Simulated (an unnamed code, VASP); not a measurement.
LuAlN2: VASP beside the unnamed code

INCAR

```
SYSTEM = LuAlN2
PREC = Accurate
ENCUT = 520
EDIFF = 1E-7
ISMEAR = 0
SIGMA = 0.01
LREAL = .FALSE.
LASPH = .TRUE.
NELM = 80
ALGO = Normal
ISIF = 2
LWAVE = .FALSE.
LCHARG = .TRUE.
GGA = PE
LELF = .TRUE.
LVHAR = .TRUE.
NBANDS = 27
```

Contents of KPOINTS:

```
Automatic mesh
0
G
  8 8 8
  0 0 0
```

File POSCAR:

```
LuAlN2
1.0
    1.6133104822      0.9314452412      5.1862652045
   -1.6133104822      0.9314452412      5.1862652045
    0.0000000000     -1.8628904824      5.1862652045
Al Lu N
1 1 2
Direct
    1.0000000000      0.0000000000      0.0000000000
    0.5000000000      0.5000000000      0.5000000000
    0.2594600289      0.2594600289      0.2594600289
    0.7405399711      0.7405399711      0.7405399711
```

Input for the unnamed code:

```yaml
crystal:
  lattice:
    - [1.6133104822, 0.9314452412, 5.1862652045]
    - [-1.6133104822, 0.9314452412, 5.1862652045]
    - [0.0, -1.8628904824, 5.1862652045]
  atoms:
    - { symbol: Al, position: [1.0, 0.0, 0.0] }
    - { symbol: Lu, position: [0.5, 0.5, 0.5] }
    - { symbol: "N", position: [0.2594600289, 0.2594600289, 0.2594600289] }
    - { symbol: "N", position: [0.7405399711, 0.7405399711, 0.7405399711] }
kpoints:
  mp_grid: { grid: [8, 8, 8] }
hamiltonian:
  xc: pbe
scf:
  occupations: { method: fixed }
  n_extra_bands: 5
output:
  forces: true
  stress: true
  eigenvalues: true
```

Alike in both runs: task single point; functional PBE; k mesh 8 × 8 × 8; no spin polarisation.

```csv
,VASP,unnamed code
version,VASP 6.6.1,unnamed code
potentials or method,"VASP PAW PBE potentials, release 64 (Al, Lu, N)","plane waves, PAW"
plane-wave cutoff (eV),520,420
occupations,"gaussian, width 0.01 eV",fixed
valence electrons in the cell,38,38
```

|  | VASP | unnamed code | unnamed code less VASP |
| --- | --- | --- | --- |
| gap on the k mesh at the Fermi level (eV) | 0.87 | 0.87 | +0.005 |
| pressure (GPa) | -9.8 | -10.4 | -0.54 |
| traceless stress, the component that is largest in VASP (GPa) | -0.09 | -0.12 | -0.027 |
| rms of the force components (eV/Å) | 0.040 | 0.065 | +0.0249 |

Atom by atom the forces differ by 0.025 eV/Å (rms over components).

Spin-orbit coupling is off throughout.

Run times:

|  | VASP | unnamed code |
| --- | --- | --- |
| wall time | not given | 1.9 s |
| run on | 1 core | 2 threads |
| processor | Intel Xeon Platinum 8488C (Sapphire Rapids) | Arm Neoverse V2 |
| launch command | `mpirun -np 1 vasp_std > vasp.out` | `dft run input.yaml --threads 2 --pin off --max-ram 2764MiB --backend cpu --events-out ev --progress --plain --runs-dir out` |

Each run was timed once on a shared host, so it is rough. A time includes anything else that the run computed. The unnamed code was a development build. These times show the scale of the cost.
